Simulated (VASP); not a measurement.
Mn: single point with LDA

Mn:

```xyz
1
Lattice="2.1368 0.0000 0.0000 0.0000 2.1368 0.0000 0.0000 0.0000 2.1368" Properties=species:S:1:pos:R:3 pbc="T T T"
Mn    0.0000    0.0000    0.0000
```

This cell differs from its parent crystal: volume scaled by 0.88.

```yaml
Program: VASP 6.6.1
Task: single point
Functional: LDA
Potentials_or_basis: VASP PAW LDA potentials, release 64 (Mn_pv)
Cutoff: 520 eV
k_mesh: 16 × 16 × 16
Occupations: fermi-dirac, width 0.1 eV
Spin: no spin polarisation
```

The pressure is 44.4 GPa.

Levels at points of the mesh, in eV from the Fermi level:
```csv
k point,band 2,band 3,band 4,band 5,band 6,band 7,band 8,band 9,band 10,band 11
"(0.00, 0.00, 0.00)",-47.18,-47.18,-8.85,-4.76,-4.76,2.19,2.19,2.19,22.99,22.99
"(0.50, 0.00, 0.00)",-47.03,-47.03,-4.12,-3.81,-1.06,-0.28,-0.28,2.41,8.60,23.98
"(0.50, 0.50, 0.00)",-48.54,-46.90,-6.53,-2.74,0.26,0.26,3.87,7.31,7.31,14.68
"(0.50, 0.50, 0.50)",-48.31,-48.31,-4.54,-4.54,-4.54,4.00,4.00,12.25,17.11,17.11
```

Run time: 7.5 s on 1 thread of AMD EPYC 9R45 96-Core Processor (Zen 5), with other jobs on the host, peak memory 0.09 GiB.

Caveat: the run has no spin polarisation. Spin polarisation is off, so any magnetic state and its effect on volume and gap are missing.
